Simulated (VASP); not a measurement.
# Mg16Se15S (P1) in VASP: single point with PBEsol

Aim: the single point of Mg16Se15S with PBEsol.

Everything below comes from runs of VASP 6.6.1. Logs are shortened: lines on timing, memory, paths and dates and some standing lists are left out, and cuts for length are marked.

## (1) The cell of the first run

The typed cell holds 64 atoms: a = 10.867 Å, b = 10.867 Å, c = 10.867 Å, α = 90.00°, β = 90.00°, γ = 90.00°.

## (2) Single point, PBEsol

INCAR

```
SYSTEM = Mg16Se15S
ALGO = Normal ; EDIFF = 1E-7
ENCUT = 520 ; GGA = PS
ISIF = 2 ; ISMEAR = -1
ISYM = 0 ; LASPH = .TRUE.
LCHARG = .FALSE. ; LREAL = Auto
LWAVE = .FALSE. ; NBANDS = 166
NELM = 60 ; PREC = Accurate
SIGMA = 0.05
```

KPOINTS

```
Automatic mesh
0
Gamma
  1 1 1
  0.25 0.25 0.25
```

POSCAR

```
Mg16Se15S
1.0
   10.8665513257      0.0000000000      0.0000000000
    0.0000000000     10.8665513257      0.0000000000
    0.0000000000      0.0000000000     10.8665513257
Se S Mg
30 2 32
Direct
    0.2499930000      0.0004920000      0.0004500000
    0.2501250000      0.0006800000      0.4990130000
    0.2503110000      0.4993240000      0.4994480000
    0.7500530000      0.9997820000      0.0000500000
    0.7502170000      0.9999240000      0.5000070000
    0.7501280000      0.4997440000      0.0000040000
    0.7502200000      0.4998770000      0.5001340000
    0.0015280000      0.2505510000      0.0006350000
    0.0007430000      0.2497700000      0.4991610000
    0.0007610000      0.7491610000      0.9999560000
    0.0002500000      0.7497550000      0.4999630000
    0.4987360000      0.2506930000      0.0006210000
    0.4993480000      0.2501250000      0.4992000000
    0.4993160000      0.7492640000      0.0000500000
    0.5002830000      0.7501630000      0.5001190000
    0.0007210000      0.0007480000      0.2498590000
    0.0000610000      0.9999580000      0.7499420000
    0.0017360000      0.4994100000      0.2494240000
    0.0006530000      0.5000130000      0.7506730000
    0.4994290000      0.0008350000      0.2499280000
    0.5000020000      0.0001600000      0.7499620000
    0.4987830000      0.4994350000      0.2493170000
    0.4991300000      0.5000960000      0.7506980000
    0.2502430000      0.2508200000      0.7505680000
    0.2501600000      0.7494480000      0.2491480000
    0.2500720000      0.7495150000      0.7505000000
    0.7500960000      0.2501900000      0.2500890000
    0.7500750000      0.2501740000      0.7500170000
    0.7501890000      0.7499780000      0.2500970000
    0.7500610000      0.7501810000      0.7501870000
    0.2500220000      0.4990620000      0.0008690000
    0.2499900000      0.2508780000      0.2490010000
    0.0010920000      0.9998120000      0.9998580000
    0.0004010000      0.9997030000      0.4999140000
    0.0058670000      0.4998110000      0.0000800000
    0.0013470000      0.4998090000      0.5000720000
    0.4988010000      0.9998400000      0.9999920000
    0.5000310000      0.0000910000      0.4999840000
    0.4943340000      0.4999220000      0.0000310000
    0.4992080000      0.5001820000      0.4999970000
    0.2501340000      0.2550300000      0.0052130000
    0.2499840000      0.2511470000      0.4938720000
    0.2499380000      0.7436490000      0.0009350000
    0.2502670000      0.7487320000      0.4985700000
    0.7502270000      0.2509130000      0.0012160000
    0.7500400000      0.2499440000      0.4988290000
    0.7500170000      0.7485520000      0.0003090000
    0.7502550000      0.7496900000      0.4999890000
    0.2501310000      0.0057740000      0.2485180000
    0.2500730000      0.0014030000      0.7508630000
    0.2502300000      0.4947120000      0.2447390000
    0.2498870000      0.4990090000      0.7560140000
    0.7501360000      0.0012820000      0.2499370000
    0.7500730000      0.0003600000      0.7502600000
    0.7503880000      0.4989370000      0.2488870000
    0.7499630000      0.5000970000      0.7512720000
    0.0057670000      0.2500880000      0.2498650000
    0.0013310000      0.2499480000      0.7498510000
    0.0013130000      0.7501140000      0.2500610000
    0.0002520000      0.7500720000      0.7500050000
    0.4942110000      0.2501950000      0.2499260000
    0.4989900000      0.2501420000      0.7498550000
    0.4990610000      0.7501520000      0.2500530000
    0.5000040000      0.7500890000      0.7499670000
```

Potentials or basis: VASP PAW PBE potentials, release 64 (Se, S, Mg).

Started as:

```
> cat potpaw_PBE.64/Se/POTCAR potpaw_PBE.64/S/POTCAR potpaw_PBE.64/Mg/POTCAR > POTCAR
> mpirun -np 1 vasp_std > vasp.out
```

OUTCAR:

```text
SYSTEM = Mg16Se15S
   EDIFF = 1E-7
   ENCUT = 520
   GGA = PS
   ISIF = 2
   ISMEAR = -1
   ISYM = 0
   LASPH = .TRUE.
   LREAL = Auto
   NELM = 60
   PREC = Accurate

 ion  position               nearest neighbor table
   1  0.250  0.000  0.000-  49 2.70  37 2.70  33 2.70  50 2.71  41 2.77  43 2.79
   2  0.250  0.001  0.499-  34 2.71  38 2.72  42 2.72  49 2.72  50 2.74  44 2.74
   3  0.250  0.499  0.499-  42 2.70  40 2.70  36 2.71  44 2.71  51 2.77  52 2.79
   4  0.750  1.000  0.000-  54 2.71  53 2.72  33 2.73  45 2.73  47 2.73  37 2.73
   5  0.750  1.000  0.500-  46 2.72  53 2.72  34 2.72  38 2.72  48 2.72  54 2.72
   6  0.750  0.500  0.000-  56 2.70  47 2.70  45 2.70  55 2.70  35 2.78  39 2.78
[... 56 lines left out ...]
  63  0.499  0.750  0.250-  25 2.70  14 2.72  15 2.72  20 2.72  22 2.72  29 2.73
  64  0.500  0.750  0.750-  15 2.71  26 2.72  23 2.72  30 2.72  21 2.72  14 2.72

IMPORTANT INFORMATION: All symmetrisations will be switched off!
NOSYMM: (Re-)initialisation of all symmetry stuff for point group C_1.

----------------------------------------------------------------------------------------

                                     Primitive cell

  volume of cell :    1283.1434

  direct lattice vectors                    reciprocal lattice vectors
    10.866551326  0.000000000  0.000000000     0.092025517  0.000000000  0.000000000
     0.000000000 10.866551326  0.000000000     0.000000000  0.092025517  0.000000000
     0.000000000  0.000000000 10.866551326     0.000000000  0.000000000  0.092025517

  length of vectors
    10.866551326 10.866551326 10.866551326     0.092025517  0.092025517  0.092025517

  position of ions in fractional coordinates (direct lattice)
     0.249993000  0.000492000  0.000450000
     0.250125000  0.000680000  0.499013000
     0.250311000  0.499324000  0.499448000
     0.750053000  0.999782000  0.000050000
     0.750217000  0.999924000  0.500007000
     0.750128000  0.499744000  0.000004000
[... 56 lines left out ...]
     0.499061000  0.750152000  0.250053000
     0.500004000  0.750089000  0.749967000

  ion indices of the primitive-cell ions
   primitive index   ion index
                 1           1
                 2           2
                 3           3
                 4           4
                 5           5
                 6           6
[... 56 lines left out ...]
                63          63
                64          64

----------------------------------------------------------------------------------------

 KPOINTS: Automatic mesh

Automatic generation of k-mesh.
 Grid dimensions read from file:
 generate k-points for:    1    1    1

 Generating k-lattice:

  Cartesian coordinates                     Fractional coordinates (reciprocal lattice)
     0.092025517  0.000000000  0.000000000     1.000000000  0.000000000  0.000000000
     0.000000000  0.092025517  0.000000000     0.000000000  1.000000000  0.000000000
     0.000000000  0.000000000  0.092025517     0.000000000  0.000000000  1.000000000

  Length of vectors
     0.092025517  0.092025517  0.092025517

  Shift w.r.t. Gamma in fractional coordinates (k-lattice)
     0.250000000  0.250000000  0.250000000

 Subroutine IBZKPT returns following result:
 ===========================================

 Found      4 irreducible k-points:

 Following reciprocal coordinates:
            Coordinates               Weight
  0.250000  0.250000  0.250000      2.000000
 -0.250000  0.250000  0.250000      2.000000
 -0.250000 -0.250000  0.250000      2.000000
  0.250000 -0.250000  0.250000      2.000000
   k-points           NKPTS =      4   k-points in BZ     NKDIM =      4   number of bands    NBANDS=    166
   number of dos      NEDOS =    301   number of ions     NIONS =     64
   total plane-waves  NPLWV = 592704
   dimension x,y,z NGX =    84 NGY =   84 NGZ =   84
   dimension x,y,z NGXF=   168 NGYF=  168 NGZF=  168
   ions per type =              30   2  32
   NGX,Y,Z   is equivalent  to a cutoff of  12.85, 12.85, 12.85 a.u.
   NGXF,Y,Z  is equivalent  to a cutoff of  25.70, 25.70, 25.70 a.u.
 SYSTEM =  Mg16Se15S
   PREC   = accura    normal or accurate (medium, high low for compatibility)
   ISTART =      0    job   : 0-new  1-cont  2-samecut
   ICHARG =      2    charge: 1-file 2-atom 10-const
   ISPIN  =      1    spin polarized calculation?
   LNONCOLLINEAR =      F non collinear calculations
   LSORBIT =      F    spin-orbit coupling
   LASPH  =      T    aspherical Exc in radial PAW
   ENCUT  =  520.0 eV  38.22 Ry    6.18 a.u.  20.20 20.20 20.20*2*pi/ulx,y,z
   NELM   =     60;   NELMIN=  2; NELMDL= -5     # of ELM steps
   EDIFF  = 0.1E-06   stopping-criterion for ELM
   LREAL  =      T    real-space projection
   EDIFFG = 0.1E-05   stopping-criterion for IOM
   NSW    =      0    number of steps for IOM
   IBRION =     -1    ionic relax: 0-MD 1-quasi-New 2-CG
   NFREE  =      0    steps in history (QN), initial steepest desc. (CG)
   ISIF   =      2    stress and relaxation
   ISYM   =      0    0-nonsym 1-usesym 2-fastsym
   POTIM  = 0.5000    time-step for ionic-motion
   TEBEG  =    0.0;   TEEND  =   0.0 temperature during run
   PSTRESS=    0.0 pullay stress
   NELECT =     256.0000    total number of electrons
   NUPDOWN=      -1.0000    fix difference up-down
   EMIN   =  10.00;   EMAX   =-10.00  energy-range for DOS
   EFERMI =   0.00;   METHOD = LEGACY
   ISMEAR =    -1;   SIGMA  =   0.05  broadening in eV -4-tet -1-fermi 0-gaus
   EFERMI_NEDOS =   21; number of points for ismear=-14 and -15
   IALGO  =     38    algorithm
   IMIX   =      4    mixing-type and parameters
     AMIX     =   0.40;   BMIX     =  1.00
     AMIX_MAG =   1.60;   BMIX_MAG =  1.00
  volume/ion in A,a.u.               =      20.05       135.30
  Fermi-wavevector in a.u.,A,eV,Ry     =   0.956599  1.807709 12.450432  0.915081
  Thomas-Fermi vector in A             =   2.085541
   LORBIT       =      0    0 simple, 1 ext, 2 COOP (PROOUT), +10 PAW based schemes
   GGA     = PS    functional components
   LHFCALC =     F    Hartree Fock is set to
   AEXX    =    0.0000 exact exchange contribution
   IVDW    =     0    specifies the selected vdW correction
   LEPSILON=     F    determine dielectric tensor
   LRPA    =     F    only Hartree local field effects (RPA)
 non-spin polarized calculation
  energy-cutoff  :      520.00
  volume of cell :     1283.14
 maximum number of plane-waves:     34556
 NGX is ok and might be reduce to    84

 number of electron     256.0000059 magnetization

 Free energy of the ion-electron system (eV)
  ---------------------------------------------------
  ext. energy  EPLUGINS =         0.00000000
  ---------------------------------------------------
  free energy    TOTEN  =      -261.16672365 eV

  energy without entropy =     -261.16672365  energy(sigma->0) =     -261.16672365

 E-fermi :   4.3443     XC(G=0):  -9.6384

 val. band max:        3.1127064458   @ k =  -0.2500   0.2500   0.2500
 cond. band min:       5.6262131186   @ k =  -0.2500  -0.2500   0.2500
 fundamental gap:      2.5135066727
 Fermi energy:         4.3442514992

 k-point     1 :       0.2500    0.2500    0.2500
  band No.  band energies     occupation
      1      -9.6442      2.00000
      2      -9.3163      2.00000
      3      -9.3137      2.00000
      4      -9.3122      2.00000
      5      -9.0432      2.00000
      6      -9.0414      2.00000
[... 132 lines left out ...]
    139       7.0864      0.00000
    140       7.0870      0.00000

 k-point     2 :      -0.2500    0.2500    0.2500
  band No.  band energies     occupation
      1      -9.6442      2.00000
      2      -9.3165      2.00000
      3      -9.3137      2.00000
      4      -9.3119      2.00000
      5      -9.0435      2.00000
      6      -9.0414      2.00000
[... 132 lines left out ...]
    139       7.0863      0.00000
    140       7.0874      0.00000

 k-point     3 :      -0.2500   -0.2500    0.2500
  band No.  band energies     occupation
      1      -9.6442      2.00000
      2      -9.3162      2.00000
      3      -9.3156      2.00000
      4      -9.3103      2.00000
      5      -9.0427      2.00000
      6      -9.0423      2.00000
[... 132 lines left out ...]
    139       7.0852      0.00000
    140       7.0911      0.00000

 k-point     4 :       0.2500   -0.2500    0.2500
  band No.  band energies     occupation
      1      -9.6442      2.00000
      2      -9.3162      2.00000
      3      -9.3156      2.00000
      4      -9.3103      2.00000
      5      -9.0427      2.00000
      6      -9.0423      2.00000
[... 132 lines left out ...]
    139       7.0853      0.00000
    140       7.0911      0.00000
 [bands above 140 left out]

------------------------ aborting loop because EDIFF is reached ----------------------------------------

  FORCE on cell =-STRESS in cart. coord.  units (eV):
  Direction    XX          YY          ZZ          XY          YZ          ZX
  --------------------------------------------------------------------------------------
  -------------------------------------------------------------------------------------
  Total       -0.9401310     -0.9304405     -0.9459566     -0.0070460      0.0488291     -0.0012455
  in kB       -1.1738801     -1.1617802     -1.1811542     -0.0087978      0.0609697     -0.0015552
  external PRESSURE =      -1.1722715 kB  Pullay stress =       0.0000000 kB

 VOLUME and BASIS-vectors are now :
 -----------------------------------------------------------------------------
  energy-cutoff  :      520.00
  volume of cell :     1283.14
      direct lattice vectors                 reciprocal lattice vectors
    10.866551326  0.000000000  0.000000000     0.092025517  0.000000000  0.000000000
     0.000000000 10.866551326  0.000000000     0.000000000  0.092025517  0.000000000
     0.000000000  0.000000000 10.866551326     0.000000000  0.000000000  0.092025517

 POSITION                                       TOTAL-FORCE (eV/Angst)
 -----------------------------------------------------------------------------------
      2.71656      0.00535      0.00489         0.001070     -0.000496      0.001741
      2.71800      0.00739      5.42255         0.000308      0.001390      0.004951
      2.72002      5.42593      5.42728        -0.005684     -0.001632     -0.008941
      8.15049     10.86418      0.00054        -0.000240      0.004413      0.003970
      8.15227     10.86573      5.43335        -0.000143     -0.000789     -0.000580
      8.15130      5.43049      0.00004         0.001692      0.001726      0.006280
[... 56 lines left out ...]
      5.42307      8.15157      2.71721         0.000932      0.002227      0.001539
      5.43332      8.15088      8.14955        -0.000990      0.004007      0.001598
 -----------------------------------------------------------------------------------
    total drift:                                0.022409     -0.001755      0.013938

  FREE ENERGIE OF THE ION-ELECTRON SYSTEM (eV)
  ---------------------------------------------------
  free  energy   TOTEN  =      -261.1667236491 eV

  energy  without entropy=     -261.1667236489  energy(sigma->0) =     -261.16672365
```

Wall time 36 min (1 thread of Intel Xeon (Emerald Rapids), shared host); peak memory 1.4 GiB.

Results:

```yaml
Free_energy: -261.1667 eV
Pressure: -0.1 GPa
Largest_force: 0.017 eV/Å
Band_gap_on_the_k_mesh: 2.51 eV
```

Forces in eV/Å, atoms in the order of the input:
```
Se   0.001  0.000  0.002
Se   0.000  0.001  0.005
Se  -0.006 -0.002 -0.009
Se   0.000  0.004  0.004
Se   0.000 -0.001 -0.001
Se   0.002  0.002  0.006
Se  -0.001 -0.001 -0.002
Se   0.001  0.007  0.003
Se   0.005  0.009  0.006
Se   0.002  0.000  0.007
Se   0.002  0.003 -0.001
Se  -0.002  0.001  0.007
Se  -0.002 -0.002  0.001
Se  -0.001 -0.002  0.000
Se  -0.009 -0.005 -0.010
Se   0.005 -0.004 -0.001
Se   0.008  0.006 -0.002
Se   0.000 -0.007 -0.009
Se   0.006 -0.004  0.001
Se  -0.003 -0.003 -0.001
Se   0.000  0.003  0.002
Se  -0.002 -0.005 -0.004
Se   0.010 -0.001  0.002
Se  -0.011 -0.003  0.002
Se   0.000 -0.008  0.003
Se   0.001 -0.002  0.000
Se   0.002  0.001 -0.006
Se   0.004  0.001  0.003
Se   0.001 -0.002 -0.001
Se   0.004 -0.004 -0.001
S    0.002 -0.013  0.009
S    0.004  0.010 -0.011
Mg   0.002 -0.003  0.001
Mg  -0.007  0.001  0.001
Mg  -0.002  0.004 -0.005
Mg   0.000  0.002  0.003
Mg   0.004  0.002 -0.005
Mg   0.003 -0.001  0.002
Mg   0.000  0.002 -0.003
Mg  -0.002 -0.002  0.004
Mg   0.000  0.006  0.004
Mg   0.003 -0.001 -0.002
Mg   0.004  0.006  0.000
Mg  -0.002  0.001  0.005
Mg  -0.006  0.001 -0.001
Mg   0.000  0.002  0.001
Mg   0.001  0.002 -0.003
Mg  -0.001  0.004  0.000
Mg  -0.003  0.009  0.004
Mg   0.000 -0.004  0.003
Mg   0.000 -0.004 -0.004
Mg   0.001  0.002 -0.001
Mg  -0.002  0.000 -0.001
Mg  -0.003 -0.002 -0.005
Mg  -0.006 -0.001  0.000
Mg  -0.001 -0.003 -0.001
Mg   0.002 -0.004  0.004
Mg  -0.005  0.001 -0.002
Mg  -0.003  0.003 -0.002
Mg  -0.004 -0.001 -0.004
Mg   0.002 -0.005  0.001
Mg   0.003 -0.003 -0.001
Mg   0.001  0.002  0.002
Mg  -0.001  0.004  0.002
```

Levels at points of the mesh, in eV from the valence-band top:
| k point | band 126 | band 127 | band 128 | band 129 | band 130 | band 131 |
| --- | --- | --- | --- | --- | --- | --- |
| (0.25, 0.25, 0.25) | -0.21 | -0.01 | 0.00 | 2.51 | 2.52 | 2.54 |

Caveat: the PAW data sets were made with another functional, which shifts forces and pressure a little; a shifted mesh leaves out Γ, where band edges can lie. A k mesh can miss the band edges.
